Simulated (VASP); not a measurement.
# Re (Pm-3n) in VASP: a series of runs, part 2 of 2

VASP 6.6.1.

## (4) Relaxation of cell and atoms, RPBE

This run uses another cell than the first one, of 14.71 Å³/atom.

File INCAR:

```
SYSTEM = Re
PREC     = Accurate       ! precision mode
ENCUT    = 600            ! plane-wave cutoff, eV
EDIFF    = 1E-6           ! SCF threshold, eV
ISMEAR   = -1             ! smearing method
SIGMA    = 0.1            ! smearing width, eV
LREAL    = .False.        ! projectors in reciprocal space
LASPH    = .True.         ! aspherical terms in the spheres
NELM     = 80             ! most SCF steps
ALGO     = Normal         ! electronic algorithm
ISIF     = 3              ! what is computed and relaxed
LWAVE    = .False.        ! write WAVECAR
LCHARG   = .False.        ! write CHGCAR
GGA      = RP             ! functional
IBRION   = 2              ! ionic algorithm
NSW      = 80             ! ionic steps
EDIFFG   = -0.01          ! ionic threshold
```

File KPOINTS:

```
Automatic mesh
0
Gamma
  5 5 5
  0 0 0
```

File POSCAR:

```
Re
1.0
    4.9008704344      0.0000000000      0.0000000000
    0.0000000000      4.9008704344      0.0000000000
    0.0000000000      0.0000000000      4.9008704344
Re
8
Direct
    0.0000000000      0.0000000000      0.0000000000
    0.5000000000      0.5000000000      0.5000000000
    0.2500000000      0.0000000000      0.5000000000
    0.7500000000      0.0000000000      0.5000000000
    0.5000000000      0.2500000000      0.0000000000
    0.5000000000      0.7500000000      0.0000000000
    0.0000000000      0.5000000000      0.2500000000
    0.0000000000      0.5000000000      0.7500000000
```

Potentials or basis: VASP PAW PBE potentials, release 64 (Re).

On the command line:

```console
> cat potpaw_PBE.64/Re/POTCAR > POTCAR
> mpirun -np 1 vasp_std > vasp.out
```

OUTCAR:

```text
SYSTEM = Re
   PREC = Accurate
   ENCUT = 600
   EDIFF = 1E-6
   ISMEAR = -1
   LREAL = .False.
   LASPH = .True.
   NELM = 80
   ISIF = 3
   GGA = RP
   IBRION = 2
   NSW = 80
   EDIFFG = -0.01

 ion  position               nearest neighbor table
   1  0.000  0.000  0.000-   3 2.74   4 2.74   5 2.74   6 2.74   7 2.74   8 2.74   3 2.74   4 2.74
                             7 2.74   8 2.74   5 2.74   6 2.74
   2  0.500  0.500  0.500-   3 2.74   4 2.74   5 2.74   6 2.74   7 2.74   8 2.74   5 2.74   6 2.74
                             3 2.74   4 2.74   7 2.74   8 2.74
   3  0.250  0.000  0.500-   4 2.45   4 2.45   1 2.74   1 2.74   2 2.74   2 2.74   8 3.00   5 3.00
                             5 3.00   6 3.00   6 3.00   7 3.00   8 3.00   7 3.00
   4  0.750  0.000  0.500-   3 2.45   3 2.45   1 2.74   1 2.74   2 2.74   2 2.74   8 3.00   5 3.00
                             5 3.00   6 3.00   6 3.00   7 3.00   8 3.00   7 3.00
   5  0.500  0.250  0.000-   6 2.45   6 2.45   1 2.74   2 2.74   2 2.74   1 2.74   8 3.00   4 3.00
                             3 3.00   4 3.00   3 3.00   7 3.00   7 3.00   8 3.00
   6  0.500  0.750  0.000-   5 2.45   5 2.45   1 2.74   2 2.74   2 2.74   1 2.74   8 3.00   4 3.00
                             3 3.00   4 3.00   3 3.00   7 3.00   7 3.00   8 3.00
   7  0.000  0.500  0.250-   8 2.45   8 2.45   1 2.74   2 2.74   1 2.74   2 2.74   3 3.00   4 3.00
                             5 3.00   3 3.00   4 3.00   6 3.00   5 3.00   6 3.00
   8  0.000  0.500  0.750-   7 2.45   7 2.45   1 2.74   2 2.74   1 2.74   2 2.74   3 3.00   4 3.00
                             5 3.00   3 3.00   4 3.00   6 3.00   5 3.00   6 3.00

  LATTYP: Found a simple cubic cell.
 ALAT       =     4.9008704344

  Lattice vectors:

[... 174 lines left out ...]
  ext. energy  EPLUGINS =         0.00000000
  ---------------------------------------------------
  free energy    TOTEN  =       -93.10284793 eV

  energy without entropy =      -92.81814741  energy(sigma->0) =      -92.96049767

------------------------ aborting loop because EDIFF is reached ----------------------------------------

  FORCE on cell =-STRESS in cart. coord.  units (eV):
  Direction    XX          YY          ZZ          XY          YZ          ZX
  --------------------------------------------------------------------------------------
  -------------------------------------------------------------------------------------
  Total       11.1653726     11.1653726     11.1653726      0.0000000      0.0000000     -0.0000000
  in kB      151.9721961    151.9721961    151.9721961      0.0000000      0.0000000     -0.0000000
  external PRESSURE =     151.9721961 kB  Pullay stress =       0.0000000 kB
[... 113 lines left out ...]
--------------------------------------- Ionic step        4  -------------------------------------------

 number of electron      56.0000008 magnetization

 Free energy of the ion-electron system (eV)
  ---------------------------------------------------
  ext. energy  EPLUGINS =         0.00000000
  ---------------------------------------------------
  free energy    TOTEN  =       -93.32156712 eV

  energy without entropy =      -93.02612127  energy(sigma->0) =      -93.17384420

 E-fermi :   8.1559     XC(G=0): -13.4668

 val. band max:        8.1448800033   @ k =   0.4000   0.2000   0.2000
 cond. band min:       8.1572913464   @ k =   0.4000   0.0000   0.0000
 fundamental gap:      0.0124113431
 Fermi energy:         8.1558590302

 k-point     1 :       0.0000    0.0000    0.0000
  band No.  band energies     occupation
      1      -2.0880      2.00000
      2       1.1795      2.00000
      3       1.1795      2.00000
      4       2.2726      2.00000
      5       2.6361      2.00000
      6       2.6361      2.00000
[... 384 lines left out ...]
  FREE ENERGIE OF THE ION-ELECTRON SYSTEM (eV)
  ---------------------------------------------------
  free  energy   TOTEN  =       -93.3215671242 eV

  energy  without entropy=      -93.0261212675  energy(sigma->0) =      -93.17384420

 reached required accuracy - stopping structural energy minimisation
```

Run time: 1.8 min. Hardware: 1 thread of Intel Xeon 6975P-C (Granite Rapids), shared host; peak memory 0.26 GiB.

Results:

| Item | Value |
| --- | --- |
| Free energy | -93.3216 eV |
| Relaxed volume | 15.32 Å³/atom |
| Relaxed cell | a = 4.967 Å, b = 4.967 Å, c = 4.967 Å, α = 90.00°, β = 90.00°, γ = 90.00° |
| Space group after relaxing (to 0.1 Å) | Pm-3n (No. 223) |
| Energy gained by relaxing | 27.3 meV/atom |
| Ionic steps | 4 |
| Pressure after relaxing | -0.1 GPa |
| Band gap on the k mesh | zero (bands 28 and 29 overlap by 0.48 eV) |

Step by step:
```csv
step,energy change (eV),largest force (eV/Å),pressure (GPa),volume (Å³)
1,0.0000,0.0000,15.20,117.71
2,2.5830,0.0000,-37.48,143.13
3,-0.2176,0.0000,-0.97,122.86
4,-0.2187,0.0000,-0.08,122.53
```

Final structure:
```
CELL_PARAMETERS angstrom
4.96686 0.00000 0.00000
0.00000 4.96686 0.00000
0.00000 0.00000 4.96686
ATOMIC_POSITIONS crystal
Re 0.00000 0.00000 0.00000
Re 0.50000 0.50000 0.50000
Re 0.25000 0.00000 0.50000
Re 0.75000 0.00000 0.50000
Re 0.50000 0.25000 0.00000
Re 0.50000 0.75000 0.00000
Re 0.00000 0.50000 0.25000
Re 0.00000 0.50000 0.75000
```

Caveat: the PAW data sets were made with another functional, which shifts forces and pressure a little; spin-orbit coupling is left out, which moves the levels of the heavy elements.

## (5) Overview

| task | cell | k mesh | cutoff (eV) | gap on the mesh (eV) | pressure (GPa) |
| --- | --- | --- | --- | --- | --- |
| single point | a = 4.971 Å, 8 atoms | 5 × 5 × 5 | 520 | none | -0.9 |
| single point | a = 4.971 Å, 8 atoms | 7 × 7 × 7 | 520 | none | -0.8 |
| relaxation of cell and atoms | relaxed from a = 4.901 Å, 8 atoms | 5 × 5 × 5 | 600 | none | -0.1 |

Alike in all rows: level RPBE; potentials or basis VASP PAW PBE potentials, release 64 (Re); no spin polarisation; smearing fermi-dirac 0.1 eV.

Caveats: the PAW data sets were made with another functional, which shifts forces and pressure a little; spin-orbit coupling is left out, which moves the levels of the heavy elements.

Absolute energies hang on the potentials; compare differences alone.
